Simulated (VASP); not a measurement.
AlP:

```
Al P
1.0
     0.00000    2.73926    2.73926
     2.73926    0.00000    2.73926
     2.73926    2.73926    0.00000
Al P
1 1
Cartesian
  0.0000 0.0000 0.0000
  1.3696 1.3696 1.3696
```

Base run:

* Program: VASP 6.6.1
* Functional: r2SCAN
* Potentials or basis: VASP PAW PBE potentials, release 64 (Al, P)
* Cutoff: 550 eV
* k mesh: 6 × 6 × 6
* Occupations: gaussian, width 0.01 eV
* Spin: no spin polarisation

Its results: band gap on the k mesh 1.93 eV (least direct gap 3.91 eV); pressure -0.3 GPa.

After a change of settings the same cell gave: band gap on the k mesh 2.53 eV (least direct gap 3.90 eV); pressure 1.0 GPa. Which change was it?
A. k mesh from 6 × 6 × 6 to 3 × 3 × 3
B. functional from r2SCAN to HSE06; cutoff from 550 eV to 400 eV; k mesh from 6 × 6 × 6 to 4 × 4 × 4
C. functional from r2SCAN to PBE-based screened hybrid with 35 % exact exchange; cutoff from 550 eV to 400 eV; k mesh from 6 × 6 × 6 to 4 × 4 × 4
D. occupations from gaussian, width 0.01 eV to tetrahedron

A.

Caveats: some runs use coarse meshes; the PAW data sets were made with another functional, which shifts forces and pressure a little; an odd mesh through Γ misses points on the zone boundary, where band edges can lie (at least some runs).

Time and hardware: 9 timed runs behind this (inputs of 2 atoms) needed 16 to 79 s of wall time each (median 40 s), on one MPI rank of Intel Xeon Platinum 8259CL (Skylake/Cascade Lake). Among them: r2SCAN single point (5 runs), 16 to 40 s each; HSE06 single point, 72 s. The times give a sense of scale, and aren't a controlled comparison. The hosts were shared with other jobs, which can slow a run.
